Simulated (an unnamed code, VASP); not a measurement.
# One calculation of AlGa3N4, two programs

File POSCAR:

```
AlGa3N4
1.0
    4.4653444522      0.0000000000      0.0000000000
    0.0000000000      4.4653444522      0.0000000000
    0.0000000000      0.0000000000      4.4653444522
Al Ga N
1 3 4
Direct
    0.0000000000      0.0000000000      0.0000000000
    0.5138560069      0.4861439931      0.0000000000
    0.5138560069     -0.0138560069      0.5000000000
    0.0138560069      0.4861439931      0.5000000000
    0.7553510553      0.7553510553      0.2446489447
    0.7553510553      0.2446489447      0.7553510553
    0.2446489447      0.7553510553      0.7553510553
    0.2446489447      0.2446489447      0.2446489447
```

The input INCAR.step1:

```
SYSTEM = AlGa3N4
PREC     = Accurate       ! precision mode
ENCUT    = 520            ! plane-wave cutoff, eV
ISMEAR   = 0              ! smearing method
SIGMA    = 0.05           ! smearing width, eV
LREAL    = .False.        ! projectors in reciprocal space
LASPH    = .True.         ! aspherical terms in the spheres
NELM     = 80             ! most SCF steps
NBANDS   = 41             ! bands
GGA      = PE             ! functional
ALGO     = Normal         ! electronic algorithm
EDIFF    = 1E-4           ! SCF threshold, eV
LWAVE    = .True.         ! write WAVECAR
LCHARG   = .False.        ! write CHGCAR
```

INCAR.step2

```
SYSTEM = AlGa3N4
PREC     = Accurate       ! precision mode
ENCUT    = 520            ! plane-wave cutoff, eV
EDIFF    = 1E-6           ! SCF threshold, eV
ISMEAR   = 0              ! smearing method
SIGMA    = 0.05           ! smearing width, eV
LREAL    = .False.        ! projectors in reciprocal space
LASPH    = .True.         ! aspherical terms in the spheres
NELM     = 80             ! most SCF steps
ALGO     = Normal         ! electronic algorithm
ISIF     = 2              ! what is computed and relaxed
LWAVE    = .False.        ! write WAVECAR
LCHARG   = .False.        ! write CHGCAR
METAGGA  = R2SCAN         ! meta-GGA
LMIXTAU  = .True.       
NBANDS   = 41             ! bands
ISTART   = 1
```

KPOINTS

```
Automatic mesh
0
Gamma
  6 6 6
  0 0 0
```

Input for the unnamed code:

```yaml
crystal:
  lattice:
    - [4.4653444522, 0.0, 0.0]
    - [0.0, 4.4653444522, 0.0]
    - [0.0, 0.0, 4.4653444522]
  atoms:
    - { symbol: Al, position: [0.0, 0.0, 0.0] }
    - { symbol: Ga, position: [0.5138560069, 0.4861439931, 0.0] }
    - { symbol: Ga, position: [0.5138560069, -0.0138560069, 0.5] }
    - { symbol: Ga, position: [0.0138560069, 0.4861439931, 0.5] }
    - { symbol: "N", position: [0.7553510553, 0.7553510553, 0.2446489447] }
    - { symbol: "N", position: [0.7553510553, 0.2446489447, 0.7553510553] }
    - { symbol: "N", position: [0.2446489447, 0.7553510553, 0.7553510553] }
    - { symbol: "N", position: [0.2446489447, 0.2446489447, 0.2446489447] }
basis:
  ecutwfc: 500
kpoints:
  mp_grid: { grid: [6, 6, 6] }
hamiltonian:
  xc: r2scan
scf:
  occupations: { method: gaussian, width: 0.05 }
output:
  forces: true
  stress: true
  eigenvalues: true
```

Change from the starting cell: all Ga atoms moved +0.087 Å, as atom 2 along Cartesian [1 -1 0].

Alike in both runs: task single point; functional r2SCAN; k mesh 6 × 6 × 6; occupations gaussian, width 0.05 eV; no spin polarisation.

|  | VASP | unnamed code |
| --- | --- | --- |
| version | VASP 6.6.1 | unnamed code |
| potentials or method | VASP PAW PBE potentials, release 64 (Al, Ga_d, N) | scalar-relativistic, plane waves, PAW |
| plane-wave cutoff (eV) | 520 | 500 |
| valence electrons in the cell | 62 | 62 |

VASP gave:

- gap on the k mesh at the Fermi level (eV): 2.64
- least direct gap on the mesh (eV): 2.64
- pressure (GPa): 1.3
- traceless stress, the component that is largest in VASP (GPa): -3.06
- rms of the force components (eV/Å): 0.628

Question: Estimate the unnamed code's values.

Answer: gap on the k mesh at the Fermi level (eV): 2.64; least direct gap on the mesh (eV): 2.64; pressure (GPa): 0.7; traceless stress, the component that is largest in VASP (GPa): -2.92; rms of the force components (eV/Å): 0.614.

VASP's potentials were made for PBE, not for r2SCAN. Atom by atom the forces differ by 0.035 eV/Å (rms over components).

Cost of the runs:

|  | unnamed code | VASP |
| --- | --- | --- |
| wall time | 24 s | not given |
| run on | 2 threads | 1 core |
| processor | Arm Neoverse V2 | Intel Xeon 8259CL |
| launch command | `dft run input.yaml --threads 2 --pin off --max-ram 5120MiB --backend cpu --events-out ev --progress --plain --runs-dir out` | `mpirun -np 1 vasp_std > vasp.out` |

Each run was timed once on a shared host, so it is rough. A run may also have computed things that aren't shown. The unnamed code was a development build.
